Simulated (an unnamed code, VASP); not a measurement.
# Au: VASP beside the unnamed code

INCAR

```
SYSTEM = Au
PREC = Accurate ; ENCUT = 600
EDIFF = 1E-6 ; ISMEAR = -1
SIGMA = 0.1 ; LREAL = .FALSE.
LASPH = .TRUE. ; NELM = 100
ALGO = Normal ; ISIF = 3
LWAVE = .FALSE. ; LCHARG = .FALSE.
GGA = RP ; IBRION = 2
NSW = 80 ; EDIFFG = -0.01
```

Contents of KPOINTS:

```
regular mesh
0
G
  8 8 11
  0 0 0
```

POSCAR

```
Au
1.0
    4.5761069469      0.0000000000      0.0000000000
   -2.2880534735      3.9630248665      0.0000000000
    0.0000000000      0.0000000000      2.8051535585
Au
3
Direct
    0.0000000000      0.0000000000      0.0000000000
    0.3333333333      0.6666666667      0.5000000000
    0.6666666667      0.3333333333      0.5000000000
```

Input for the unnamed code:

```yaml
crystal:
  lattice:
    - [4.5761069469, 0.0, 0.0]
    - [-2.2880534735, 3.9630248665, 0.0]
    - [0.0, 0.0, 2.8051535585]
  atoms:
    - { symbol: Au, position: [0.0, 0.0, 0.0] }
    - { symbol: Au, position: [0.3333333333, 0.6666666667, 0.5] }
    - { symbol: Au, position: [0.6666666667, 0.3333333333, 0.5] }
hamiltonian:
  xc: rpbe
  pseudopotentials:
    kind: paw
    paw:
      Au: "pseudopotentials/Au.paw"
basis:
  ecutwfc: 420
  fft_grid_basis: typed
kpoints:
  mp_grid: { grid: [8, 8, 11], shift: [0, 0, 0] }
magnetization:
  spin_polarized: false
scf:
  occupations: { method: fermi_dirac, width: 0.1 }
relax:
  max_steps: 60
  f_tol: 0.01
  cell: {}
```

Alike in both runs: task relaxation of cell and atoms; functional RPBE; k mesh 8 × 8 × 11; occupations fermi-dirac, width 0.1 eV; no spin polarisation.

```csv
,VASP,unnamed code
version,VASP 6.6.1,unnamed code
potentials or method,"VASP PAW PBE potentials, release 64 (Au)","plane waves (420 eV) with PAW, scalar-relativistic"
plane-wave cutoff (eV),600,420
valence electrons in the cell,33,57
```

|  | VASP | unnamed code | unnamed code less VASP |
| --- | --- | --- | --- |
| relaxed volume (Å³/atom) | 18.89 | 18.92 | +0.030 |
| relaxed length of the cell vector where the two differ most in proportion (Å) | 2.859 | 2.861 | +0.0015 |

VASP's potentials were made for PBE, not for RPBE. VASP's potentials hold 33 valence electrons a cell and the unnamed code's 57, so a difference there can come from the potentials and not from the codes.

Spin-orbit coupling is off throughout.

How long it took:

- unnamed code: 20 s of wall time on 2 threads of an Arm Neoverse N1.

Each time is that of a single run on a shared host, so it is rough. The unnamed code's time covers its whole relaxation, of 6 steps. The unnamed code was a development build. These times show the scale of the cost.
